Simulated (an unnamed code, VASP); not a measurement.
**AlGa3N4: VASP beside the unnamed code**

The input INCAR:

```
ALGO = Normal ; EDIFF = 1E-6
ENCUT = 520 ; GGA = PS
ISIF = 2 ; ISMEAR = 0
LASPH = T ; LCHARG = F
LREAL = F ; LWAVE = F
NBANDS = 41 ; NELM = 100
PREC = Accurate ; SIGMA = 0.05
```

KPOINTS

```
k-points
0
Gamma
  6 6 6
```

POSCAR

```
AlGa3N4
1.0
    4.4676279261      0.0000000000      0.0000000000
    0.0000000000      4.4676279261      0.0000000000
    0.0000000000      0.0000000000      4.4676279261
Al Ga N
1 3 4
Direct
    0.0000000000      0.0000000000      0.0000000000
    0.5000000000      0.5000000000      0.0000000000
    0.5000000000      0.0000000000      0.5000000000
    0.0000000000      0.5000000000      0.5000000000
    0.7550309220      0.7787719360      0.2212280640
    0.7550309220      0.2449690780      0.7550309220
    0.2449690780      0.7550309220      0.7550309220
    0.2449690780      0.2449690780      0.2449690780
```

Input for the unnamed code:

```yaml
crystal:
  lattice:
    - [4.4676279261, 0.0, 0.0]
    - [0.0, 4.4676279261, 0.0]
    - [0.0, 0.0, 4.4676279261]
  atoms:
    - { symbol: Al, position: [0.0, 0.0, 0.0] }
    - { symbol: Ga, position: [0.5, 0.5, 0.0] }
    - { symbol: Ga, position: [0.5, 0.0, 0.5] }
    - { symbol: Ga, position: [0.0, 0.5, 0.5] }
    - { symbol: "N", position: [0.755030922, 0.778771936, 0.221228064] }
    - { symbol: "N", position: [0.755030922, 0.244969078, 0.755030922] }
    - { symbol: "N", position: [0.244969078, 0.755030922, 0.755030922] }
    - { symbol: "N", position: [0.244969078, 0.244969078, 0.244969078] }
basis:
  ecutwfc: 420
kpoints:
  mp_grid: { grid: [6, 6, 6] }
hamiltonian:
  xc: pbesol
scf:
  occupations: { method: gaussian, width: 0.05 }
output:
  forces: true
  stress: true
  eigenvalues: true
```

Alike in both runs: task single point; functional PBEsol; k mesh 6 × 6 × 6; occupations gaussian, width 0.05 eV; no spin polarisation.

|  | VASP | unnamed code |
| --- | --- | --- |
| version | VASP 6.6.1 | unnamed code |
| potentials or method | VASP PAW PBE potentials, release 64 (Al, Ga_d, N) | scalar-relativistic, plane waves, PAW |
| plane-wave cutoff (eV) | 520 | 420 |
| valence electrons in the cell | 62 | 62 |

The unnamed code gave:

| Property | Result |
| --- | --- |
| gap on the k mesh at the Fermi level (eV) | 2.22 |
| least direct gap on the mesh (eV) | 2.22 |
| pressure (GPa) | 0.7 |
| traceless stress, the component that is largest in VASP (GPa) | -1.88 |
| rms of the force components (eV/Å) | 0.704 |

Q: Which values does VASP return?

A: gap on the k mesh at the Fermi level (eV): 2.24; least direct gap on the mesh (eV): 2.24; pressure (GPa): 0.6; traceless stress, the component that is largest in VASP (GPa): -1.89; rms of the force components (eV/Å): 0.711.

VASP's potentials were made for PBE, not for PBEsol. Atom by atom the forces differ by 0.009 eV/Å (rms over components). The functional is the same, so the differences come from potentials, cutoffs and numerics.

Run times:

|  | VASP | unnamed code |
| --- | --- | --- |
| wall time | not given | 22 s |
| run on | 1 core | 2 threads |
| processor | Intel Xeon Platinum 8488C (Sapphire Rapids) | Intel Xeon at 2.5 GHz (Skylake/Cascade Lake) |
| launch command | `mpirun -np 1 vasp_std > vasp.out` | `dft run input.yaml --threads 2 --pin off --max-ram 5120MiB --backend cpu --events-out ev --progress --plain --runs-dir out` |

Each time is that of a single run on a host shared with other jobs, which can slow it. A time includes anything else that the run computed. The unnamed code was a development build. These times show the scale of the cost.
